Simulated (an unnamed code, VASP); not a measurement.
# FeO in VASP and in the unnamed code

Contents of INCAR:

```
SYSTEM = FeO
PREC = Accurate ; ENCUT = 520
EDIFF = 1E-6 ; ISMEAR = -1
SIGMA = 0.05 ; LREAL = .FALSE.
LASPH = .TRUE. ; NELM = 150
ALGO = Normal ; ISIF = 2
LWAVE = .FALSE. ; LCHARG = .FALSE.
ISPIN = 2 ; MAGMOM = 3 0
LORBIT = 11 ; LMAXMIX = 4
GGA = PS ; IVDW = 13
NBANDS = 18
```

Contents of KPOINTS:

```
Automatic mesh
0
G
  11 11 11
  0 0 0
```

File POSCAR:

```
FeO
1.0
    0.0000000000      2.1837637790      2.1837637790
    2.1837637790      0.0000000000      2.1837637790
    2.1837637790      2.1837637790      0.0000000000
Fe O
1 1
Direct
    0.0000000000      0.0000000000      0.0000000000
    0.5000000000      0.5000000000      0.5000000000
```

The input input.yaml:

```yaml
crystal:
  lattice:
    - [0.0, 2.183763779, 2.183763779]
    - [2.183763779, 0.0, 2.183763779]
    - [2.183763779, 2.183763779, 0.0]
  atoms:
    - { symbol: Fe, position: [0.0, 0.0, 0.0], spin: 3.0 }
    - { symbol: O, position: [0.5, 0.5, 0.5] }
hamiltonian:
  xc: pbesol
  pseudopotentials: { kind: paw }
  dispersion: d4
magnetization:
  spin_polarized: true
kpoints:
  mp_grid: { grid: [11, 11, 11] }
scf:
  occupations: { method: fermi_dirac, width: 0.05 }
output:
  forces: true
  stress: true
  eigenvalues: true
  write_density: true
  write_potential: true
  elf: true
  volumetric_format: npy
```

Alike in both runs: task single point; functional PBEsol; dispersion D4; k mesh 11 × 11 × 11; occupations fermi-dirac, width 0.05 eV; collinear spin.

```csv
,VASP,unnamed code
version,VASP 6.6.1,unnamed code
potentials or method,"VASP PAW PBE potentials, release 64 (Fe, O)",unnamed-code PAW
plane-wave cutoff (eV),520,420
valence electrons in the cell,14,22
```

The unnamed code gave:

* gap on the k mesh at the Fermi level (eV): none
* pressure (GPa): -16.9
* net moment per atom (μB): 2.00
* size of the moment on the site where the two differ most (μB): 3.46

Task: Which values does VASP return?

Result: gap on the k mesh at the Fermi level (eV): none; pressure (GPa): -16.8; net moment per atom (μB): 2.00; size of the moment on the site where the two differ most (μB): 3.62.

VASP's potentials were made for PBE, not for PBEsol. Site moments also hang on the region over which each program counts them. A gap of «none» marks a metal or a gap that the smearing closes. VASP's potentials hold 14 valence electrons a cell and the unnamed code's 22, so a difference there can come from the potentials and not from the codes.

Time and hardware:

|  | VASP | unnamed code |
| --- | --- | --- |
| wall time | not given | 2.3 s |
| run on | 1 core | 2 threads |
| processor | Intel Xeon 8259CL | Arm Neoverse V2 |
| launch command | `mpirun -np 1 vasp_std > vasp.out` | `dft run input.yaml --threads 2 --pin off --max-ram 5120MiB --backend cpu --events-out ev --progress --plain --runs-dir out` |

Each run was timed once on a host shared with other jobs, which can slow it. A time includes anything else that the run computed. The unnamed code was a development build. These times show the scale of the cost.
